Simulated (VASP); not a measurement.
## Ag: single point with PBE

The system is Ag.

```
CELL_PARAMETERS angstrom
0.00000 1.98181 2.04310
1.98181 0.00000 2.04310
1.98181 1.98181 0.00000
ATOMIC_POSITIONS crystal
Ag 0.00000 0.00000 0.00000
```

This cell differs from its parent crystal: strain -0.030 along x and y, +0.000 along z.

| Quantity | Value |
| --- | --- |
| Program | VASP 6.6.1 |
| Task | single point |
| Functional | PBE |
| Potentials or basis | VASP PAW PBE potentials, release 64 (Ag) |
| Cutoff | 520 eV |
| k mesh | 20 × 20 × 20 |
| Occupations | gaussian, width 0.15 eV |
| Spin | no spin polarisation |
| Dipole correction | no |
| Further INCAR settings | ALGO = Normal; EDIFF = 1e-06; NBANDS = 12 |

| Item | Value |
| --- | --- |
| Pressure | 12.9 GPa |
| Band gap on the k mesh | zero (an odd number of electrons rules out a gap without spin polarisation) |

Stress tensor (GPa, compression positive):
```
13.49  0.00  0.00
 0.00 13.49  0.00
 0.00  0.00 11.79
```

Levels at points of the mesh, in eV from the Fermi level:
| k point | band 3 | band 4 | band 5 | band 6 | band 7 | band 8 | band 9 | band 10 |
| --- | --- | --- | --- | --- | --- | --- | --- | --- |
| (0.00, 0.00, 0.00) | -4.99 | -4.99 | -4.03 | -3.80 | 16.13 | 19.73 | 20.22 | 20.22 |
| (0.50, 0.00, 0.00) | -4.99 | -3.07 | -2.98 | -0.59 | 3.94 | 15.30 | 18.19 | 18.84 |
| (0.50, 0.50, 0.00) | -3.05 | -2.81 | -2.81 | 1.17 | 6.69 | 11.33 | 11.33 | 18.26 |
| (0.50, 0.00, 0.50) | -3.07 | -2.87 | -2.71 | 1.71 | 7.47 | 10.74 | 10.81 | 17.73 |

It took 66 s on 1 thread of Intel(R) Xeon(R) Platinum 8488C (Sapphire Rapids), with other jobs on the host, peak memory 0.24 GiB.

Caveat: the cell differs from its parent crystal (strain -0.030 along x and y, +0.000 along z); the cell stands under pressure.
